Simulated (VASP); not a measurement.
# Co (Fm-3m) in VASP: notebook

The runs below take Co through electric field gradients, with PBE, LDA.

All numbers are computed with VASP 6.6.1; they aren't measurements. Logs are shortened: lines on timing, memory, paths and dates and some standing lists are left out, and cuts for length are marked.

## Step 1: The cell of the first run

It takes space group Fm-3m (No. 225, cubic). The conventional cell has a = 3.513 Å, b = 3.513 Å, c = 3.513 Å, α = 90.00°, β = 90.00°, γ = 90.00°. Within 3.3 Å of Co (site symmetry m-3m) lie 12 Co at 2.48 Å.

## Step 2: Electric field gradients, PBE

The input, INCAR:

```
SYSTEM = Co
PREC     = Accurate       ! precision mode
ENCUT    = 520            ! plane-wave cutoff, eV
EDIFF    = 1E-8           ! SCF threshold, eV
ISMEAR   = -1             ! smearing method
SIGMA    = 0.05           ! smearing width, eV
LREAL    = .False.        ! projectors in reciprocal space
LASPH    = .True.         ! aspherical terms in the spheres
NELM     = 100            ! most SCF steps
ALGO     = Normal         ! electronic algorithm
ISIF     = 2              ! what is computed and relaxed
LWAVE    = .False.        ! write WAVECAR
LCHARG   = .False.        ! write CHGCAR
GGA      = PE             ! functional
LEFG     = .True.       
NBANDS   = 10             ! bands
```

The input, KPOINTS:

```
Automatic mesh
0
Gamma
  18 18 18
  0 0 0
```

The input, POSCAR:

```
Co
1.0
    0.0000000000      1.7566572351      1.7566572351
    1.7566572351      0.0000000000      1.7566572351
    1.7566572351      1.7566572351      0.0000000000
Co
1
Direct
    0.0000000000      0.0000000000      0.0000000000
```

Potentials or basis: VASP PAW PBE potentials, release 64 (Co).

On the command line:

```sh
cat potpaw_PBE.64/Co/POTCAR > POTCAR
mpirun -np 1 vasp_std > vasp.out
```

OUTCAR:

```text
SYSTEM = Co
   PREC = Accurate
   ENCUT = 520
   EDIFF = 1E-8
   ISMEAR = -1
   LREAL = .False.
   LASPH = .True.
   NELM = 100
   ISIF = 2
   GGA = PE

 ion  position               nearest neighbor table
   1  0.000  0.000  0.000-

  LATTYP: Found a face centered cubic cell.
 ALAT       =     3.5133144702

  Lattice vectors:

 A1 = (   0.0000000000,   1.7566572351,   1.7566572351)
 A2 = (   1.7566572351,   0.0000000000,   1.7566572351)
 A3 = (   1.7566572351,   1.7566572351,   0.0000000000)

Analysis of symmetry for initial positions (statically):
=====================================================================
 Subroutine PRICEL returns:
 Original cell was already a primitive cell.

 Routine SETGRP: Setting up the symmetry group for a
 face centered cubic supercell.

 Subroutine GETGRP returns: Found 48 space group operations
 (whereof 48 operations were pure point group operations)
 out of a pool of 48 trial point group operations.

The static configuration has the point symmetry O_h .

Analysis of symmetry for dynamics (positions and initial velocities):
=====================================================================
 Subroutine PRICEL returns:
 Original cell was already a primitive cell.

 Routine SETGRP: Setting up the symmetry group for a
 face centered cubic supercell.

 Subroutine GETGRP returns: Found 48 space group operations
 (whereof 48 operations were pure point group operations)
 out of a pool of 48 trial point group operations.

The dynamic configuration has the point symmetry O_h .

 Subroutine INISYM returns: Found 48 space group operations
 (whereof 48 operations are pure point group operations),
 and found     1 'primitive' translations

----------------------------------------------------------------------------------------

                                     Primitive cell

  volume of cell :      10.8415

  direct lattice vectors                    reciprocal lattice vectors
     0.000000000  1.756657235  1.756657235    -0.284631509  0.284631509  0.284631509
     1.756657235  0.000000000  1.756657235     0.284631509 -0.284631509  0.284631509
     1.756657235  1.756657235  0.000000000     0.284631509  0.284631509 -0.284631509

  length of vectors
     2.484288486  2.484288486  2.484288486     0.492996235  0.492996235  0.492996235

[... 112 lines left out ...]
 maximum number of plane-waves:       303
   NGX =  9   NGY =  9   NGZ =  9

 number of electron       9.0000000 magnetization

 Free energy of the ion-electron system (eV)
  ---------------------------------------------------
  ext. energy  EPLUGINS =         0.00000000
  ---------------------------------------------------
  free energy    TOTEN  =        -6.82776654 eV

  energy without entropy =       -6.80813446  energy(sigma->0) =       -6.81795050

 E-fermi :  10.1044     XC(G=0): -13.4268

 val. band max:       10.1006606456   @ k =  -0.3333   0.3333   0.0000
 cond. band min:      10.1059713859   @ k =   0.5000   0.3889   0.0556
 fundamental gap:      0.0053107403
 Fermi energy:        10.1044422631

 k-point     1 :       0.0000    0.0000    0.0000
  band No.  band energies     occupation
      1       1.3409      2.00000
      2       8.3184      2.00000
      3       8.3184      2.00000
      4       8.3184      2.00000
      5       9.5698      1.99995
      6       9.5698      1.99995
      7      33.2297      0.00000
      8      37.8357      0.00000
      9      37.8357      0.00000
     10      37.8357      0.00000
[... 287 lines left out ...]
 k-point    24 :      -0.2222    0.0556    0.0000
  band No.  band energies     occupation
      1       3.5470      2.00000
      2       7.8438      2.00000
      3       8.5422      2.00000
      4       8.6035      2.00000
      5       9.4758      1.99999
      6       9.8452      1.98886
      7      25.7233      0.00000
      8      32.3011      0.00000
      9      35.6453      0.00000
     10      38.0809      0.00000

 [... further k-points ...]
[... 5 lines left out ...]
  --------------------------------------------------------------------------------------
  -------------------------------------------------------------------------------------
  Total       -0.8079365     -0.8079365     -0.8079365      0.0000000     -0.0000000      0.0000000
  in kB     -119.3979114   -119.3979114   -119.3979114      0.0000000     -0.0000000      0.0000000
  external PRESSURE =    -119.3979114 kB  Pullay stress =       0.0000000 kB

 VOLUME and BASIS-vectors are now :
 -----------------------------------------------------------------------------
  energy-cutoff  :      520.00
  volume of cell :       10.84
      direct lattice vectors                 reciprocal lattice vectors
     0.000000000  1.756657235  1.756657235    -0.284631509  0.284631509  0.284631509
     1.756657235  0.000000000  1.756657235     0.284631509 -0.284631509  0.284631509
     1.756657235  1.756657235  0.000000000     0.284631509  0.284631509 -0.284631509

 POSITION                                       TOTAL-FORCE (eV/Angst)
 -----------------------------------------------------------------------------------
      0.00000      0.00000      0.00000         0.000000      0.000000     -0.000000
 -----------------------------------------------------------------------------------
    total drift:                                0.000000     -0.000000     -0.000000

  FREE ENERGIE OF THE ION-ELECTRON SYSTEM (eV)
  ---------------------------------------------------
  free  energy   TOTEN  =        -6.8277665406 eV

  energy  without entropy=       -6.8081344579  energy(sigma->0) =       -6.81795050

 Electric field gradients (V/A^2)
---------------------------------------------------------------------
 ion       V_xx      V_yy      V_zz      V_xy      V_xz      V_yz
---------------------------------------------------------------------
   1      -0.000    -0.000     0.000     0.001     0.001     0.001
---------------------------------------------------------------------

 Electric field gradients after diagonalization (V/A^2)
 (convention: |V_zz| > |V_xx| > |V_yy|)
----------------------------------------------------------------------
 ion       V_xx      V_yy      V_zz     asymmetry (V_yy - V_xx)/ V_zz
----------------------------------------------------------------------
   1      -0.001    -0.001     0.002       0.000
----------------------------------------------------------------------

           NMR quadrupolar parameters

 Cq : quadrupolar parameter    Cq=e*Q*V_zz/h
 eta: asymmetry parameters     (V_yy - V_xx)/ V_zz
 Q  : nuclear electric quadrupole moment in mb (millibarn)
----------------------------------------------------------------------
 ion       Cq(MHz)       eta       Q (mb)
----------------------------------------------------------------------
   1       0.000       0.000       1.000
----------------------------------------------------------------------
```

OSZICAR:

```text
N       E                     dE             d eps       ncg     rms          rms(c)
DAV:   1     0.229597984321E+02    0.22960E+02   -0.41704E+03  3948   0.106E+03
DAV:   2    -0.742093331768E+01   -0.30381E+02   -0.28973E+02  3958   0.154E+02
DAV:   3    -0.813575713680E+01   -0.71482E+00   -0.71157E+00  4382   0.297E+01
DAV:   4    -0.814419933008E+01   -0.84422E-02   -0.84375E-02  4474   0.283E+00
DAV:   5    -0.814441809111E+01   -0.21876E-03   -0.21876E-03  4572   0.420E-01    0.101E+01
DAV:   6    -0.710487123032E+01    0.10395E+01   -0.16526E+01  4260   0.592E+01    0.398E+00
DAV:   7    -0.684682093137E+01    0.25805E+00   -0.21605E+00  4302   0.203E+01    0.115E+00
DAV:   8    -0.683088462713E+01    0.15936E-01   -0.22903E-02  5708   0.161E+00    0.404E-01
DAV:   9    -0.682775893411E+01    0.31257E-02   -0.34973E-03  5718   0.420E-01    0.735E-02
DAV:  10    -0.682776831229E+01   -0.93782E-05   -0.18591E-05  4176   0.599E-02    0.357E-02
DAV:  11    -0.682776621303E+01    0.20993E-05   -0.59975E-07  4708   0.696E-03    0.274E-03
DAV:  12    -0.682776636105E+01   -0.14802E-06   -0.97383E-09  3516   0.971E-04    0.182E-03
DAV:  13    -0.682776654346E+01   -0.18241E-06   -0.77286E-09  2186   0.873E-04    0.483E-05
DAV:  14    -0.682776654060E+01    0.28637E-08   -0.24201E-10  2004   0.211E-04
   1 F= -.68277665E+01 E0= -.68179505E+01  d E =-.196321E-01
```

Run time: 11 s. Hardware: 1 thread of Intel Xeon 6975P-C (Granite Rapids), shared host; peak memory 0.13 GiB.

What came out:

- Free energy: -6.8278 eV
- Pressure: -11.9 GPa

Caveat: without QUAD_EFG the Cq values of the log hold for a quadrupole moment of 1 mb, not for the nuclei; the run has no spin polarisation. Spin polarisation is off, so any magnetic state and its effect on volume and gap are missing.

## Step 3: Electric field gradients, LDA, collinear spin, ferromagnetic start

The input, INCAR:

```
SYSTEM = Co
PREC     = Accurate       ! precision mode
ENCUT    = 520            ! plane-wave cutoff, eV
EDIFF    = 1E-8           ! SCF threshold, eV
ISMEAR   = -1             ! smearing method
SIGMA    = 0.05           ! smearing width, eV
LREAL    = .FALSE.        ! projectors in reciprocal space
LASPH    = .TRUE.         ! aspherical terms in the spheres
NELM     = 150            ! most SCF steps
ALGO     = Normal         ! electronic algorithm
ISIF     = 2              ! what is computed and relaxed
LWAVE    = .FALSE.        ! write WAVECAR
LCHARG   = .FALSE.        ! write CHGCAR
ISPIN    = 2              ! spin polarisation
MAGMOM   = 2              ! initial moments
LORBIT   = 11             ! projections on sites
LMAXMIX  = 4              ! l up to which the mixer works
LEFG     = .TRUE.       
NBANDS   = 14             ! bands
```

The input, KPOINTS:

```
regular mesh
0
G
  18 18 18
  0 0 0
```

POSCAR is that of step 2.

Potentials or basis: VASP PAW LDA potentials, release 64 (Co).

On the command line:

```sh
cat potpaw_LDA.64/Co/POTCAR > POTCAR
mpirun -np 1 vasp_std > vasp.out
```

OUTCAR:

```text
SYSTEM = Co
   PREC = Accurate
   ENCUT = 520
   EDIFF = 1E-8
   ISMEAR = -1
   LREAL = .FALSE.
   LASPH = .TRUE.
   NELM = 150
   ISIF = 2
   ISPIN = 2
   LORBIT = 11

 ion  position               nearest neighbor table
   1  0.000  0.000  0.000-

  LATTYP: Found a face centered cubic cell.
 ALAT       =     3.5133144702

  Lattice vectors:

 A1 = (   0.0000000000,   1.7566572351,   1.7566572351)
 A2 = (   1.7566572351,   0.0000000000,   1.7566572351)
 A3 = (   1.7566572351,   1.7566572351,   0.0000000000)

Analysis of symmetry for initial positions (statically):
=====================================================================
 Subroutine PRICEL returns:
 Original cell was already a primitive cell.

 Routine SETGRP: Setting up the symmetry group for a
 face centered cubic supercell.

 Subroutine GETGRP returns: Found 48 space group operations
[... 1022 lines left out ...]
     0.000000000  1.756657235  1.756657235    -0.284631509  0.284631509  0.284631509
     1.756657235  0.000000000  1.756657235     0.284631509 -0.284631509  0.284631509
     1.756657235  1.756657235  0.000000000     0.284631509  0.284631509 -0.284631509

 POSITION                                       TOTAL-FORCE (eV/Angst)
 -----------------------------------------------------------------------------------
      0.00000      0.00000      0.00000         0.000000      0.000000      0.000000
 -----------------------------------------------------------------------------------
    total drift:                               -0.000000     -0.000000     -0.000000

  FREE ENERGIE OF THE ION-ELECTRON SYSTEM (eV)
  ---------------------------------------------------
  free  energy   TOTEN  =        -8.0551390732 eV

  energy  without entropy=       -8.0456370119  energy(sigma->0) =       -8.05038804

 Electric field gradients (V/A^2)
---------------------------------------------------------------------
 ion       V_xx      V_yy      V_zz      V_xy      V_xz      V_yz
---------------------------------------------------------------------
   1      -0.000     0.000    -0.000     0.001     0.001     0.001
---------------------------------------------------------------------

 Electric field gradients after diagonalization (V/A^2)
 (convention: |V_zz| > |V_xx| > |V_yy|)
----------------------------------------------------------------------
 ion       V_xx      V_yy      V_zz     asymmetry (V_yy - V_xx)/ V_zz
----------------------------------------------------------------------
   1      -0.001    -0.001     0.002       0.000
----------------------------------------------------------------------

           NMR quadrupolar parameters

 Cq : quadrupolar parameter    Cq=e*Q*V_zz/h
 eta: asymmetry parameters     (V_yy - V_xx)/ V_zz
 Q  : nuclear electric quadrupole moment in mb (millibarn)
----------------------------------------------------------------------
 ion       Cq(MHz)       eta       Q (mb)
----------------------------------------------------------------------
   1       0.000       0.000       1.000
----------------------------------------------------------------------

 total charge

# of ion       s       p       d       tot
------------------------------------------
    1        0.491   0.519   7.273   8.282

 magnetization (x)

# of ion       s       p       d       tot
------------------------------------------
    1       -0.011  -0.035   1.641   1.595
```

stdout:

```text
POSCAR found type information on POSCAR Co
 POSCAR found :  1 types and       1 ions
 scaLAPACK will be used
 LDA part: xc-table for (Slater(with rela. corr.)+CA(PZ))
 , standard interpolation
 POSCAR, INCAR and KPOINTS ok, starting setup
 FFT: planning ... GRIDC
 FFT: planning ... GRID_SOFT
 FFT: planning ... GRID
 WAVECAR not read
 entering main loop
ion   1
```

Run time: 32 s. Hardware: 1 thread of Intel Xeon 6975P-C (Granite Rapids), shared host; peak memory 0.15 GiB.

What came out:

```yaml
Free_energy: -8.0551 eV
Pressure: -17.6 GPa
Net_moment: 1.59 μB per cell
Site_moments: Co +1.59 μB
Valence_electrons_inside_the_program's_atomic_spheres: Co 8.28
```

Caveat: without QUAD_EFG the Cq values of the log hold for a quadrupole moment of 1 mb, not for the nuclei.
